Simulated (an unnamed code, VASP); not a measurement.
Be2Pt: VASP beside the unnamed code

```xyz
6
Lattice="-1.5286 1.5286 7.1663 1.5286 -1.5286 7.1663 1.5286 1.5286 -7.1663" Properties=species:S:1:pos:R:3 pbc="T T T"
Be    0.0000    0.0000    6.0952
Be    1.5286    0.0000    2.5121
Be    1.5286    0.0000    4.6543
Be    0.0000    0.0000    8.2375
Pt    0.0000    0.0000    0.0000
Pt    0.0000    1.5286    3.5832
```

Alike in both runs: task relaxation of cell and atoms; functional PBE; k mesh 18 × 18 × 18; occupations gaussian, width 0.1 eV; no spin polarisation.

|  | VASP | unnamed code |
| --- | --- | --- |
| version | VASP 6.6.1 | unnamed code |
| potentials or method | VASP PAW PBE potentials, release 64 (Be, Pt) | scalar-relativistic, plane waves, PAW |
| plane-wave cutoff (eV) | 600 | 420 |
| valence electrons in the cell | 28 | 44 |

The unnamed code gave:

| Property | Result |
| --- | --- |
| gap on the k mesh at the Fermi level, each at its own relaxed structure (eV) | none |
| relaxed volume (Å³/atom) | 11.15 |
| relaxed length of the cell vector where the two differ most in proportion (Å) | 7.490 |

**Question.** Estimate VASP's values.

**Answer.** gap on the k mesh at the Fermi level, each at its own relaxed structure (eV): none; relaxed volume (Å³/atom): 11.15; relaxed length of the cell vector where the two differ most in proportion (Å): 7.489.

A gap of «none» marks a metal or a gap that the smearing closes. VASP's potentials hold 28 valence electrons a cell and the unnamed code's 44, so a difference there can come from the potentials and not from the codes.

Neither program's run includes spin-orbit coupling.

Cost of the runs:

- unnamed code: 173 s of wall time on 1 thread of an Intel Xeon Platinum 8488C (Sapphire Rapids), started by `dft run input.yaml --threads 1 --pin off --max-ram 2560MiB --backend cpu --events-out ev --progress --plain --runs-dir out`.

Each run was timed once on a shared host, so it is rough. The unnamed code's time covers its whole relaxation, of 4 steps. The unnamed code was a development build.
